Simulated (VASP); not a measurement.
# MnO2 (Pmmn) in VASP: settings compared, part 2 of 2

VASP 6.6.1. The steps go on from the part before.

## Step 3: Single point, LDA, collinear spin, ferromagnetic start

This run uses another cell than the first one, of 9.82 Å³/atom.

INCAR

```
ALGO     = Normal         # electronic algorithm
EDIFF    = 1E-6           # SCF threshold, eV
ENCUT    = 700            # plane-wave cutoff, eV
GGA_COMPAT= F            
ISIF     = 2              # what is computed and relaxed
ISMEAR   = -1             # smearing method
ISPIN    = 2              # spin polarisation
LASPH    = T              # aspherical terms in the spheres
LCHARG   = F              # write CHGCAR
LMAXMIX  = 4              # l up to which the mixer works
LORBIT   = 11             # projections on sites
LREAL    = F              # projectors in reciprocal space
LWAVE    = F              # write WAVECAR
MAGMOM   = 4 4 0 0 0 0    # initial moments
NBANDS   = 40             # bands
NELM     = 200            # most SCF steps
PREC     = Accurate       # precision mode
SIGMA    = 0.05           # smearing width, eV
```

KPOINTS

```
k-points
0
Gamma
  9 7 5
```

POSCAR

```
MnO2
1.0
    2.7811135266      0.0000000000      0.0000000000
    0.0000000000      3.6965935090      0.0000000000
    0.0000000000      0.0000000000      5.7316631842
Mn O
2 4
Direct
    0.5000000000      0.5000000000      0.3356550771
    0.0000000000      0.0000000000      0.6643449229
    0.5000000000      0.0000000000      0.8532659180
    0.0000000000      0.5000000000      0.1467340820
    0.5000000000      0.0000000000      0.4147476272
    0.0000000000      0.5000000000      0.5852523728
```

Potentials or basis: VASP PAW LDA potentials, release 64 (Mn_sv, O).

Run with:

```sh
cat potpaw_LDA.64/Mn_sv/POTCAR potpaw_LDA.64/O/POTCAR > POTCAR
mpirun -np 1 vasp_std > vasp.out
```

OUTCAR:

```text
EDIFF = 1E-6
   ENCUT = 700
   ISIF = 2
   ISMEAR = -1
   ISPIN = 2
   LASPH = T
   LORBIT = 11
   LREAL = F
   NELM = 200
   PREC = Accurate

 ion  position               nearest neighbor table
   1  0.500  0.500  0.336-   4 1.76   4 1.76   5 1.90   5 1.90   6 2.00   6 2.00
   2  0.000  0.000  0.664-   3 1.76   3 1.76   6 1.90   6 1.90   5 2.00   5 2.00
   3  0.500  0.000  0.853-   2 1.76   2 1.76
   4  0.000  0.500  0.147-   1 1.76   1 1.76
   5  0.500  0.000  0.415-   1 1.90   1 1.90   2 2.00   2 2.00
   6  0.000  0.500  0.585-   2 1.90   2 1.90   1 2.00   1 2.00

  LATTYP: Found a simple orthorhombic cell.
 ALAT       =     2.7811135266
 B/A-ratio  =     1.3291774944
 C/A-ratio  =     2.0609238456

  Lattice vectors:

 A1 = (   2.7811135266,   0.0000000000,   0.0000000000)
 A2 = (   0.0000000000,   3.6965935090,   0.0000000000)
 A3 = (   0.0000000000,   0.0000000000,   5.7316631842)

Analysis of symmetry for initial positions (statically):
=====================================================================
 Subroutine PRICEL returns:
 Original cell was already a primitive cell.

 Routine SETGRP: Setting up the symmetry group for a
 simple orthorhombic supercell.

 Subroutine GETGRP returns: Found  8 space group operations
 (whereof  4 operations were pure point group operations)
 out of a pool of  8 trial point group operations.

The static configuration has the point symmetry C_2v.
 The point group associated with its full space group is D_2h.

Analysis of symmetry for dynamics (positions and initial velocities):
=====================================================================
 Subroutine PRICEL returns:
 Original cell was already a primitive cell.

 Routine SETGRP: Setting up the symmetry group for a
 simple orthorhombic supercell.

 Subroutine GETGRP returns: Found  8 space group operations
 (whereof  4 operations were pure point group operations)
[... 179 lines left out ...]
 Fermi energy:         6.0100242009

 spin component 1

 k-point     1 :       0.0000    0.0000    0.0000
  band No.  band energies     occupation
      1     -74.9796      1.00000
      2     -74.9684      1.00000
      3     -44.2066      1.00000
      4     -44.1848      1.00000
      5     -44.1564      1.00000
      6     -44.1529      1.00000
[... 997 lines left out ...]
     38      19.5509      0.00000
     39      20.3289      0.00000

 [... further k-points ...]

 spin component 2

 k-point     1 :       0.0000    0.0000    0.0000
  band No.  band energies     occupation
      1     -72.2762      1.00000
      2     -72.2635      1.00000
      3     -41.6602      1.00000
      4     -41.6370      1.00000
      5     -41.5568      1.00000
      6     -41.5135      1.00000
[... 997 lines left out ...]
     38      19.9381      0.00000
     39      20.8626      0.00000

 [... further k-points ...]

 [bands above 39 left out]

------------------------ aborting loop because EDIFF is reached ----------------------------------------

  FORCE on cell =-STRESS in cart. coord.  units (eV):
  Direction    XX          YY          ZZ          XY          YZ          ZX
  --------------------------------------------------------------------------------------
  -------------------------------------------------------------------------------------
  Total        0.1111174     -0.2879282     -0.0450361      0.0000000      0.0000000      0.0000000
  in kB        3.0212853     -7.8287721     -1.2245336      0.0000000      0.0000000      0.0000000
  external PRESSURE =      -2.0106735 kB  Pullay stress =       0.0000000 kB

 VOLUME and BASIS-vectors are now :
 -----------------------------------------------------------------------------
  energy-cutoff  :      700.00
  volume of cell :       58.93
      direct lattice vectors                 reciprocal lattice vectors
     2.781113527  0.000000000  0.000000000     0.359568205  0.000000000  0.000000000
     0.000000000  3.696593509  0.000000000     0.000000000  0.270519330  0.000000000
     0.000000000  0.000000000  5.731663184     0.000000000  0.000000000  0.174469428

 POSITION                                       TOTAL-FORCE (eV/Angst)
 -----------------------------------------------------------------------------------
      1.39056      1.84830      1.92386         0.000000      0.000000      0.064443
      0.00000      0.00000      3.80780         0.000000      0.000000     -0.064443
      1.39056      0.00000      4.89063         0.000000      0.000000      0.077241
      0.00000      1.84830      0.84103         0.000000      0.000000     -0.077241
      1.39056      0.00000      2.37719         0.000000      0.000000      0.012259
      0.00000      1.84830      3.35447         0.000000      0.000000     -0.012259
 -----------------------------------------------------------------------------------
    total drift:                                0.000000     -0.000000      0.000000

  FREE ENERGIE OF THE ION-ELECTRON SYSTEM (eV)
  ---------------------------------------------------
  free  energy   TOTEN  =       -52.1660872691 eV

  energy  without entropy=      -52.1524891465  energy(sigma->0) =      -52.15928821

 total charge

# of ion       s       p       d       tot
------------------------------------------
    1        2.217   6.115   4.554  12.885
    2        2.217   6.115   4.554  12.885
    3        1.579   3.373   0.000   4.953
    4        1.579   3.373   0.000   4.953
    5        1.554   3.476   0.000   5.030
    6        1.554   3.476   0.000   5.030
--------------------------------------------------
tot         10.700  25.929   9.107  45.736

 magnetization (x)

# of ion       s       p       d       tot
------------------------------------------
    1        0.015   0.012   2.439   2.466
    2        0.015   0.012   2.439   2.466
    3        0.004   0.183   0.000   0.187
    4        0.004   0.183   0.000   0.187
    5        0.007   0.040   0.000   0.047
    6        0.007   0.040   0.000   0.047
--------------------------------------------------
tot          0.054   0.468   4.877   5.399
```

OSZICAR:

```text
N       E                     dE             d eps       ncg     rms          rms(c)
DAV:   1     0.113134557734E+04    0.11313E+04   -0.34097E+04 10296   0.377E+03
DAV:   2     0.709216775495E+02   -0.10604E+04   -0.10095E+04  9656   0.769E+02
DAV:   3    -0.550722449926E+02   -0.12599E+03   -0.12008E+03 12120   0.288E+02
DAV:   4    -0.648696508676E+02   -0.97974E+01   -0.96979E+01 17064   0.738E+01
DAV:   5    -0.665215562270E+02   -0.16519E+01   -0.16487E+01 16296   0.211E+01    0.447E+01
DAV:   6    -0.695923942112E+02   -0.30708E+01   -0.70048E+01 15696   0.143E+02    0.772E+01
DAV:   7    -0.529528642396E+02    0.16640E+02   -0.85014E+01 15000   0.125E+02    0.174E+01
DAV:   8    -0.521645134678E+02    0.78835E+00   -0.45991E+00 14376   0.265E+01    0.804E+00
DAV:   9    -0.522840525107E+02   -0.11954E+00   -0.88557E-01 16960   0.131E+01    0.619E+00
DAV:  10    -0.521823856692E+02    0.10167E+00   -0.18429E-01 16312   0.677E+00    0.349E+00
DAV:  11    -0.521717544201E+02    0.10631E-01   -0.28514E-02 14576   0.242E+00    0.176E+00
DAV:  12    -0.521695056520E+02    0.22488E-02   -0.44409E-03 14160   0.101E+00    0.763E-01
DAV:  13    -0.521667216093E+02    0.27840E-02   -0.26251E-03 15824   0.828E-01    0.429E-01
DAV:  14    -0.521661543167E+02    0.56729E-03   -0.10454E-03 16424   0.478E-01    0.148E-01
DAV:  15    -0.521660960441E+02    0.58273E-04   -0.14810E-04 17736   0.117E-01    0.530E-02
DAV:  16    -0.521660882399E+02    0.78042E-05   -0.13948E-05 14712   0.529E-02    0.190E-02
DAV:  17    -0.521660871869E+02    0.10530E-05   -0.27642E-06  9744   0.293E-02    0.782E-03
DAV:  18    -0.521660872691E+02   -0.82148E-07   -0.14339E-06  7568   0.232E-02
   1 F= -.52166087E+02 E0= -.52159288E+02  d E =-.135981E-01  mag=     5.8342
```

stdout:

```text
POSCAR found type information on POSCAR MnO
 POSCAR found :  2 types and       6 ions
 scaLAPACK will be used
 LDA part: xc-table for (Slater(with rela. corr.)+CA(PZ))
 , standard interpolation
 POSCAR, INCAR and KPOINTS ok, starting setup
 FFT: planning ... GRIDC
 FFT: planning ... GRID_SOFT
 FFT: planning ... GRID
 WAVECAR not read
 entering main loop
```

Wall time 6.6 min (1 thread of Intel Xeon Platinum 8175M at 2.50GHz (Skylake/Cascade Lake), shared host); peak memory 0.38 GiB.

Results:

- Free energy: -52.1661 eV
- Pressure: -0.2 GPa
- Largest force: 0.077 eV/Å
- Net moment: 5.83 μB per cell
- Site moments: Mn +2.47; O +0.19, +0.05 (each value once) μB
- Valence electrons inside the program's atomic spheres: Mn 12.88; O 4.95, 5.03 (each value once)

Forces in eV/Å, atoms in the order of the input:
```
Mn   0.000  0.000  0.064
Mn   0.000  0.000 -0.064
O    0.000  0.000  0.077
O    0.000  0.000 -0.077
O    0.000  0.000  0.012
O    0.000  0.000 -0.012
```

Levels at points of the mesh, in eV from the Fermi level:
Spin up:
```csv
k point,band 26,band 27,band 28,band 29,band 30,band 31,band 32,band 33,band 34,band 35
"(0.00, 0.00, 0.00)",-2.23,-1.33,-0.96,-0.06,0.24,0.61,0.87,2.38,2.67,6.64
```
Spin down:
| k point | band 22 | band 23 | band 24 | band 25 | band 26 | band 27 |
| --- | --- | --- | --- | --- | --- | --- |
| (0.00, 0.00, 0.00) | -2.69 | -2.62 | -2.00 | -0.16 | 0.40 | 0.67 |

Caveat: semilocal functionals often make such compounds metallic where correlation or magnetic order opens a gap, which also shifts bond lengths; the run started ferromagnetic, and an antiferromagnetic order may lie lower in energy. With open d or f shells a metallic result of LDA can be an artefact of self-interaction; +U or a hybrid may open a gap.
